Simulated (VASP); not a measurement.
# HgTe (I-4m2) in VASP: notebook, part 2 of 2

VASP 6.6.1. Earlier steps stand in the parts before.

### 3 Single point, LDA

File INCAR:

```
SYSTEM = HgTe
PREC = Accurate
ENCUT = 500
EDIFF = 1E-6
ISMEAR = -1
SIGMA = 0.1
LREAL = .False.
LASPH = .True.
NELM = 120
ALGO = Normal
ISIF = 2
LWAVE = .False.
LCHARG = .True.
LELF = .True.
LVHAR = .True.
NBANDS = 16
GGA_COMPAT = .False.
```

File KPOINTS:

```
Automatic mesh
0
Gamma
  4 4 4
  0 0 0
```

File POSCAR:

```
HgTe
1.0
   -3.0456030000      3.0456030000      1.5594100000
    3.0456030000     -3.0456030000      1.5594100000
    3.0456030000      3.0456030000     -1.5594100000
Hg Te
1 1
Direct
    0.2500000000      0.7500000000      0.5000000000
    0.0000000000      0.0000000000      0.0000000000
```

Potentials or basis: VASP PAW LDA potentials, release 64 (Hg, Te).

Command:

```sh
$ cat potpaw_LDA.64/Hg/POTCAR potpaw_LDA.64/Te/POTCAR > POTCAR
$ mpirun -np 1 vasp_std > vasp.out
```

OUTCAR:

```text
SYSTEM = HgTe
   PREC = Accurate
   ENCUT = 500
   EDIFF = 1E-6
   ISMEAR = -1
   LREAL = .False.
   LASPH = .True.
   NELM = 120
   ISIF = 2

 ion  position               nearest neighbor table
   1  0.250  0.750  0.500-   2 3.14   2 3.14   2 3.14   2 3.14
   2  0.000  0.000  0.000-   1 3.14   1 3.14   1 3.14   1 3.14

  LATTYP: Found a body centered tetragonal cell.
 ALAT       =     6.0912060000
 C/A-ratio  =     0.5120201156

  Lattice vectors:

 A1 = (  -3.0456030000,   3.0456030000,   1.5594100000)
 A2 = (   3.0456030000,  -3.0456030000,   1.5594100000)
 A3 = (   3.0456030000,   3.0456030000,  -1.5594100000)

Analysis of symmetry for initial positions (statically):
=====================================================================
 Subroutine PRICEL returns:
 Original cell was already a primitive cell.

 Routine SETGRP: Setting up the symmetry group for a
 body centered tetragonal supercell.

 Subroutine GETGRP returns: Found  8 space group operations
 (whereof  8 operations were pure point group operations)
 out of a pool of 16 trial point group operations.

The static configuration has the point symmetry D_2d.
[... 146 lines left out ...]

  energy without entropy =       -4.66755553  energy(sigma->0) =       -4.68012174

 E-fermi :   3.7659     XC(G=0): -10.0951

 val. band max:        3.4016196877   @ k =   0.5000   0.5000   0.0000
 cond. band min:       3.8105226434   @ k =  -0.2500  -0.2500   0.2500
 fundamental gap:      0.4089029557
 Fermi energy:         3.7659011639

 k-point     1 :       0.0000    0.0000    0.0000
  band No.  band energies     occupation
      1      -8.1239      2.00000
      2      -3.3333      2.00000
      3      -2.6048      2.00000
      4      -2.5293      2.00000
      5      -2.1002      2.00000
      6      -2.1002      2.00000
[... 224 lines left out ...]
      3      -2.3150      2.00000
      4      -2.0698      2.00000
      5      -2.0698      2.00000
      6      -2.0264      2.00000
[... 8 lines left out ...]
     15      17.6549      0.00000
     16      17.7174      0.00000

------------------------ aborting loop because EDIFF is reached ----------------------------------------

  FORCE on cell =-STRESS in cart. coord.  units (eV):
  Direction    XX          YY          ZZ          XY          YZ          ZX
  --------------------------------------------------------------------------------------
  -------------------------------------------------------------------------------------
  Total       -3.1549187     -3.1549187      1.0330921      0.0000000      0.0000000      0.0000000
  in kB      -87.3638716    -87.3638716     28.6076864      0.0000000      0.0000000      0.0000000
  external PRESSURE =     -48.7066856 kB  Pullay stress =       0.0000000 kB

 VOLUME and BASIS-vectors are now :
 -----------------------------------------------------------------------------
  energy-cutoff  :      500.00
  volume of cell :       57.86
      direct lattice vectors                 reciprocal lattice vectors
    -3.045603000  3.045603000  1.559410000     0.000000000  0.164171102  0.320634086
     3.045603000 -3.045603000  1.559410000     0.164171102  0.000000000  0.320634086
     3.045603000  3.045603000 -1.559410000     0.164171102  0.164171102  0.000000000

 POSITION                                       TOTAL-FORCE (eV/Angst)
 -----------------------------------------------------------------------------------
      3.04560      0.00000      0.77970         0.000000     -0.000000     -0.000000
      0.00000      0.00000      0.00000        -0.000000      0.000000      0.000000
 -----------------------------------------------------------------------------------
    total drift:                                0.000000     -0.000000      0.000000

  FREE ENERGIE OF THE ION-ELECTRON SYSTEM (eV)
  ---------------------------------------------------
  free  energy   TOTEN  =        -4.6926879551 eV

  energy  without entropy=       -4.6675555318  energy(sigma->0) =       -4.68012174
```

OSZICAR:

```text
N       E                     dE             d eps       ncg     rms          rms(c)
DAV:   1     0.966342871176E+02    0.96634E+02   -0.76493E+03   416   0.946E+02
DAV:   2    -0.188794152938E+01   -0.98522E+02   -0.92181E+02   472   0.227E+02
DAV:   3    -0.491393894944E+01   -0.30260E+01   -0.30135E+01   536   0.396E+01
DAV:   4    -0.492832933959E+01   -0.14390E-01   -0.14389E-01   496   0.289E+00
DAV:   5    -0.492851015699E+01   -0.18082E-03   -0.18082E-03   544   0.336E-01    0.743E+00
DAV:   6    -0.470732546537E+01    0.22118E+00   -0.37723E-01   496   0.776E+00    0.529E+00
DAV:   7    -0.469500607379E+01    0.12319E-01   -0.57598E-02   528   0.165E+00    0.192E+00
DAV:   8    -0.469284242919E+01    0.21636E-02   -0.73209E-03   480   0.936E-01    0.244E-01
DAV:   9    -0.469269473133E+01    0.14770E-03   -0.65469E-04   520   0.270E-01    0.701E-02
DAV:  10    -0.469268715094E+01    0.75804E-05   -0.48618E-05   464   0.660E-02    0.451E-02
DAV:  11    -0.469268795514E+01   -0.80420E-06   -0.88464E-06   552   0.174E-02
   1 F= -.46926880E+01 E0= -.46801217E+01  d E =-.251324E-01
```

stdout:

```text
POSCAR found type information on POSCAR HgTe
 POSCAR found :  2 types and       2 ions
 scaLAPACK will be used
 LDA part: xc-table for (Slater(with rela. corr.)+CA(PZ))
 , standard interpolation
 POSCAR, INCAR and KPOINTS ok, starting setup
 FFT: planning ... GRIDC
 FFT: planning ... GRID_SOFT
 FFT: planning ... GRID
 WAVECAR not read
 entering main loop
```

It took 23 s on 1 thread of Intel Xeon 8481C, shared host; peak memory 0.17 GiB.

Results:

```yaml
Free_energy: -4.6927 eV
Pressure: -4.9 GPa
Band_gap_on_the_k_mesh: zero (bands 9 and 10 overlap by 2.32 eV)
```

Caveat: the k points lie up to 0.57 Å⁻¹ apart, too coarse for converged energies and pressures of a metal; spin-orbit coupling is left out, which moves the levels of the heavy elements.

The gap in the log of VASP goes by the Fermi energy; the results here count the filled bands.